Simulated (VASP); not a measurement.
# NbAl4Ga2 (P6/mmm) in VASP: further runs

Runs on NbAl4Ga2. Level: PBE. Tasks: single point, relaxation of cell and atoms.

All numbers are computed with VASP 6.6.1; they aren't measurements. Logs are shortened: lines on timing, memory, paths and dates and some standing lists are left out, and cuts for length are marked.

### 1 The cell of the first run

It takes space group P6/mmm (No. 191, hexagonal). Conventional cell: a = 4.401 Å, b = 4.401 Å, c = 8.334 Å, α = 90.00°, β = 90.00°, γ = 120.00°. Al (site symmetry 3m) has 4 Al at 2.54 to 2.98 Å and 1 Ga at 2.68 Å and 3 Nb at 2.95 Å within 3.4 Å. Nb (site symmetry 6/mmm) has 12 Al at 2.95 Å within 3.9 Å. Ga (site symmetry -6m2) has 3 Ga at 2.54 Å and 2 Al at 2.68 Å within 3.4 Å.

The cell was generated, and may not be a known phase.

### 2 Single point, PBE

The input, INCAR:

```
PREC = Accurate ; ENCUT = 500
EDIFF = 1E-6 ; ISMEAR = 0
SIGMA = 0.2 ; LREAL = F
LASPH = T ; NELM = 120
ALGO = Normal ; ISIF = 2
LWAVE = F ; LCHARG = T
GGA = PE ; LELF = T
LVHAR = T ; NBANDS = 34
GGA_COMPAT = F
```

The input, KPOINTS:

```
Automatic mesh
0
Gamma
  4 4 3
```

The input, POSCAR:

```
NbAl4Ga2
1.0
    4.4005945828      0.0000000000      0.0000000000
   -2.2002972914      3.8110267005      0.0000000000
    0.0000000000      0.0000000000      8.3342347402
Al Nb Ga
4 1 2
Direct
    0.3333333333      0.6666666667      0.6790134129
    0.3333333333      0.6666666667      0.3209865871
    0.6666666667      0.3333333333      0.3209865871
    0.6666666667      0.3333333333      0.6790134129
    0.0000000000      0.0000000000      0.5000000000
    0.3333333333      0.6666666667      0.0000000000
    0.6666666667      0.3333333333      0.0000000000
```

Potentials or basis: VASP PAW PBE potentials, release 64 (Al, Nb_sv, Ga_d).

The run is started by

```sh
$ cat potpaw_PBE.64/Al/POTCAR potpaw_PBE.64/Nb_sv/POTCAR potpaw_PBE.64/Ga_d/POTCAR > POTCAR
$ mpirun -np 1 vasp_std > vasp.out
```

OUTCAR:

```text
PREC = Accurate
   ENCUT = 500
   EDIFF = 1E-6
   ISMEAR = 0
   LREAL = F
   LASPH = T
   NELM = 120
   ISIF = 2
   GGA = PE

 ion  position               nearest neighbor table
   1  0.333  0.667  0.679-   4 2.54   4 2.54   4 2.54   6 2.68   5 2.95   5 2.95   5 2.95   2 2.98

   2  0.333  0.667  0.321-   3 2.54   3 2.54   3 2.54   6 2.68   5 2.95   5 2.95   5 2.95   1 2.98

   3  0.667  0.333  0.321-   2 2.54   2 2.54   2 2.54   7 2.68   5 2.95   5 2.95   5 2.95   4 2.98

   4  0.667  0.333  0.679-   1 2.54   1 2.54   1 2.54   7 2.68   5 2.95   5 2.95   5 2.95   3 2.98

   5  0.000  0.000  0.500-   1 2.95   2 2.95   3 2.95   4 2.95   3 2.95   4 2.95   1 2.95   2 2.95
                             3 2.95   4 2.95   1 2.95   2 2.95
   6  0.333  0.667  0.000-   7 2.54   7 2.54   7 2.54   1 2.68   2 2.68
   7  0.667  0.333  0.000-   6 2.54   6 2.54   6 2.54   3 2.68   4 2.68

  LATTYP: Found a hexagonal cell.
 ALAT       =     4.4005945828
 C/A-ratio  =     1.8938883334

  Lattice vectors:

 A1 = (   4.4005945828,   0.0000000000,   0.0000000000)
 A2 = (  -2.2002972914,   3.8110267005,   0.0000000000)
 A3 = (   0.0000000000,   0.0000000000,   8.3342347402)

Analysis of symmetry for initial positions (statically):
=====================================================================
 Subroutine PRICEL returns:
 Original cell was already a primitive cell.

 Routine SETGRP: Setting up the symmetry group for a
 hexagonal supercell.

 Subroutine GETGRP returns: Found 24 space group operations
 (whereof 24 operations were pure point group operations)
 out of a pool of 24 trial point group operations.

The static configuration has the point symmetry D_6h.

Analysis of symmetry for dynamics (positions and initial velocities):
=====================================================================
 Subroutine PRICEL returns:
 Original cell was already a primitive cell.

 Routine SETGRP: Setting up the symmetry group for a
 hexagonal supercell.

 Subroutine GETGRP returns: Found 24 space group operations
 (whereof 24 operations were pure point group operations)
 out of a pool of 24 trial point group operations.

The dynamic configuration has the point symmetry D_6h.

 Subroutine INISYM returns: Found 24 space group operations
 (whereof 24 operations are pure point group operations),
 and found     1 'primitive' translations

----------------------------------------------------------------------------------------

                                     Primitive cell

  volume of cell :     139.7716

  direct lattice vectors                    reciprocal lattice vectors
     4.400594583  0.000000000  0.000000000     0.227242020  0.131198241  0.000000000
    -2.200297291  3.811026700  0.000000000     0.000000000  0.262396482  0.000000000
     0.000000000  0.000000000  8.334234740     0.000000000  0.000000000  0.119987021

  length of vectors
     4.400594583  4.400594583  8.334234740     0.262396482  0.262396482  0.119987021

  position of ions in fractional coordinates (direct lattice)
     0.333333333  0.666666667  0.679013413
     0.333333333  0.666666667  0.320986587
     0.666666667  0.333333333  0.320986587
     0.666666667  0.333333333  0.679013413
     0.000000000  0.000000000  0.500000000
     0.333333333  0.666666667  0.000000000
     0.666666667  0.333333333  0.000000000

  ion indices of the primitive-cell ions
   primitive index   ion index
                 1           1
                 2           2
                 3           3
                 4           4
                 5           5
                 6           6
                 7           7

----------------------------------------------------------------------------------------

 KPOINTS: Automatic mesh

Automatic generation of k-mesh.
 Grid dimensions read from file:
 generate k-points for:    4    4    3

 Generating k-lattice:

  Cartesian coordinates                     Fractional coordinates (reciprocal lattice)
     0.056810505  0.032799560  0.000000000     0.250000000  0.000000000  0.000000000
     0.000000000  0.065599121  0.000000000     0.000000000  0.250000000  0.000000000
     0.000000000  0.000000000  0.039995674     0.000000000  0.000000000  0.333333333

  Length of vectors
     0.065599121  0.065599121  0.039995674

  Shift w.r.t. Gamma in fractional coordinates (k-lattice)
     0.000000000  0.000000000  0.000000000

 Subroutine IBZKPT returns following result:
 ===========================================

 Found      8 irreducible k-points:

 Following reciprocal coordinates:
            Coordinates               Weight
  0.000000  0.000000  0.000000      1.000000
  0.250000 -0.000000  0.000000      6.000000
  0.500000 -0.000000  0.000000      3.000000
  0.250000  0.250000  0.000000      6.000000
  0.000000  0.000000  0.333333      2.000000
  0.250000 -0.000000  0.333333     12.000000
  0.500000 -0.000000  0.333333      6.000000
  0.250000  0.250000  0.333333     12.000000
   k-points           NKPTS =      8   k-points in BZ     NKDIM =      8   number of bands    NBANDS=     34
   number of dos      NEDOS =    301   number of ions     NIONS =      7
   total plane-waves  NPLWV =  65536
   dimension x,y,z NGX =    32 NGY =   32 NGZ =   64
   dimension x,y,z NGXF=    64 NGYF=   64 NGZF=  128
   ions per type =               4   1   2
   NGX,Y,Z   is equivalent  to a cutoff of  12.09, 12.09, 12.77 a.u.
   NGXF,Y,Z  is equivalent  to a cutoff of  24.18, 24.18, 25.53 a.u.
 SYSTEM =  unknown system
   PREC   = accura    normal or accurate (medium, high low for compatibility)
   ISTART =      0    job   : 0-new  1-cont  2-samecut
   ICHARG =      2    charge: 1-file 2-atom 10-const
   ISPIN  =      1    spin polarized calculation?
   LNONCOLLINEAR =      F non collinear calculations
   LSORBIT =      F    spin-orbit coupling
   LASPH  =      T    aspherical Exc in radial PAW
   ENCUT  =  500.0 eV  36.75 Ry    6.06 a.u.   8.02  8.02 15.20*2*pi/ulx,y,z
   NELM   =    120;   NELMIN=  2; NELMDL= -5     # of ELM steps
   EDIFF  = 0.1E-05   stopping-criterion for ELM
   LREAL  =      F    real-space projection
   EDIFFG = 0.1E-04   stopping-criterion for IOM
   NSW    =      0    number of steps for IOM
   IBRION =     -1    ionic relax: 0-MD 1-quasi-New 2-CG
   NFREE  =      0    steps in history (QN), initial steepest desc. (CG)
   ISIF   =      2    stress and relaxation
   ISYM   =      2    0-nonsym 1-usesym 2-fastsym
   POTIM  = 0.5000    time-step for ionic-motion
   TEBEG  =    0.0;   TEEND  =   0.0 temperature during run
   PSTRESS=    0.0 pullay stress
   NELECT =      51.0000    total number of electrons
   NUPDOWN=      -1.0000    fix difference up-down
   EMIN   =  10.00;   EMAX   =-10.00  energy-range for DOS
   EFERMI =   0.00;   METHOD = LEGACY
   ISMEAR =     0;   SIGMA  =   0.20  broadening in eV -4-tet -1-fermi 0-gaus
   EFERMI_NEDOS =   21; number of points for ismear=-14 and -15
   IALGO  =     38    algorithm
   IMIX   =      4    mixing-type and parameters
     AMIX     =   0.40;   BMIX     =  1.00
     AMIX_MAG =   1.60;   BMIX_MAG =  1.00
  volume/ion in A,a.u.               =      19.97       134.75
  Fermi-wavevector in a.u.,A,eV,Ry     =   1.169837  2.210671 18.619813  1.368518
  Thomas-Fermi vector in A             =   2.306304
   LORBIT       =      0    0 simple, 1 ext, 2 COOP (PROOUT), +10 PAW based schemes
   GGA     = PE    functional components
   LHFCALC =     F    Hartree Fock is set to
   AEXX    =    0.0000 exact exchange contribution
   IVDW    =     0    specifies the selected vdW correction
   LEPSILON=     F    determine dielectric tensor
   LRPA    =     F    only Hartree local field effects (RPA)
 non-spin polarized calculation
 Gauss-broadening in eV      SIGMA  =   0.20
  energy-cutoff  :      500.00
  volume of cell :      139.77
 maximum number of plane-waves:      3562
   NGX = 17   NGY = 17   NGZ = 31

 number of electron      50.9999976 magnetization

 Free energy of the ion-electron system (eV)
  ---------------------------------------------------
  ext. energy  EPLUGINS =         0.00000000
  ---------------------------------------------------
  free energy    TOTEN  =       -29.67410631 eV

  energy without entropy =      -29.58468608  energy(sigma->0) =      -29.62939620

 E-fermi :   5.9514     XC(G=0):  -9.9920

 val. band max:        5.9048413483   @ k =   0.0000   0.0000   0.3333
 cond. band min:       6.1014946402   @ k =   0.5000  -0.0000   0.0000
 fundamental gap:      0.1966532919
 Fermi energy:         5.9514110985

 k-point     1 :       0.0000    0.0000    0.0000
  band No.  band energies     occupation
      1     -49.1678      2.00000
      2     -25.2382      2.00000
      3     -25.2382      2.00000
      4     -25.1986      2.00000
      5      -8.6988      2.00000
      6      -8.5859      2.00000
[... 26 lines left out ...]
     33       8.0135      0.00000
     34       9.8484      0.00000

 k-point     2 :       0.2500   -0.0000    0.0000
  band No.  band energies     occupation
      1     -49.1675      2.00000
      2     -25.2479      2.00000
      3     -25.2406      2.00000
      4     -25.1973      2.00000
      5      -8.7033      2.00000
      6      -8.6646      2.00000
[... 26 lines left out ...]
     33       9.4781      0.00000
     34       9.7529      0.00000

 k-point     3 :       0.5000   -0.0000    0.0000
  band No.  band energies     occupation
      1     -49.1672      2.00000
      2     -25.2575      2.00000
      3     -25.2430      2.00000
      4     -25.1959      2.00000
      5      -8.7364      2.00000
      6      -8.7122      2.00000
[... 26 lines left out ...]
     33       9.1954      0.00000
     34       9.8396      0.00000
[... 112 lines left out ...]
 k-point     7 :       0.5000   -0.0000    0.3333
  band No.  band energies     occupation
      1     -49.1672      2.00000
      2     -25.2575      2.00000
      3     -25.2430      2.00000
      4     -25.1959      2.00000
      5      -8.7364      2.00000
      6      -8.7122      2.00000
[... 26 lines left out ...]
     33      10.3010      0.00000
     34      10.5427      0.00000

 k-point     8 :       0.2500    0.2500    0.3333
  band No.  band energies     occupation
      1     -49.1672      2.00000
      2     -25.2539      2.00000
      3     -25.2466      2.00000
      4     -25.1959      2.00000
      5      -8.7662      2.00000
      6      -8.6663      2.00000
[... 26 lines left out ...]
     33      10.0496      0.00000
     34      10.6082      0.00000

------------------------ aborting loop because EDIFF is reached ----------------------------------------

  FORCE on cell =-STRESS in cart. coord.  units (eV):
  Direction    XX          YY          ZZ          XY          YZ          ZX
  --------------------------------------------------------------------------------------
  -------------------------------------------------------------------------------------
  Total        0.0035844      0.0035844     -0.0298333      0.0000000      0.0000000     -0.0000000
  in kB        0.0410871      0.0410871     -0.3419734      0.0000000      0.0000000     -0.0000000
  external PRESSURE =      -0.0865997 kB  Pullay stress =       0.0000000 kB

 VOLUME and BASIS-vectors are now :
 -----------------------------------------------------------------------------
  energy-cutoff  :      500.00
  volume of cell :      139.77
      direct lattice vectors                 reciprocal lattice vectors
     4.400594583  0.000000000  0.000000000     0.227242020  0.131198241  0.000000000
    -2.200297291  3.811026700  0.000000000     0.000000000  0.262396482  0.000000000
     0.000000000  0.000000000  8.334234740     0.000000000  0.000000000  0.119987021

 POSITION                                       TOTAL-FORCE (eV/Angst)
 -----------------------------------------------------------------------------------
     -0.00000      2.54068      5.65906         0.000000      0.000000     -0.002219
     -0.00000      2.54068      2.67518        -0.000000     -0.000000      0.002219
      2.20030      1.27034      2.67518        -0.000000      0.000000      0.002219
      2.20030      1.27034      5.65906        -0.000000      0.000000     -0.002219
      0.00000      0.00000      4.16712        -0.000000     -0.000000     -0.000000
     -0.00000      2.54068      0.00000        -0.000000     -0.000000      0.000000
      2.20030      1.27034      0.00000         0.000000      0.000000     -0.000000
 -----------------------------------------------------------------------------------
    total drift:                               -0.000000      0.000000     -0.000000

  FREE ENERGIE OF THE ION-ELECTRON SYSTEM (eV)
  ---------------------------------------------------
  free  energy   TOTEN  =       -29.6741063107 eV

  energy  without entropy=      -29.5846860835  energy(sigma->0) =      -29.62939620
```

It took 98 s on 1 thread of Intel Xeon 8481C, shared host; peak memory 0.24 GiB.

What came out:

| Item | Value |
| --- | --- |
| Free energy | -29.6741 eV |
| Pressure | 0.0 GPa |
| Band gap on the k mesh | zero (an odd number of electrons rules out a gap without spin polarisation) |

Forces in eV/Å, atoms in the order of the input:
```
Al   0.000  0.000 -0.002
Al   0.000  0.000  0.002
Al   0.000  0.000  0.002
Al   0.000  0.000 -0.002
Nb   0.000  0.000  0.000
Ga   0.000  0.000  0.000
Ga   0.000  0.000  0.000
```

Caveat: the k points lie up to 0.41 Å⁻¹ apart, too coarse for converged energies and pressures of a metal.

(Part 1 of 2 ends here.)

The gap in the log of VASP goes by the Fermi energy; the results here count the filled bands.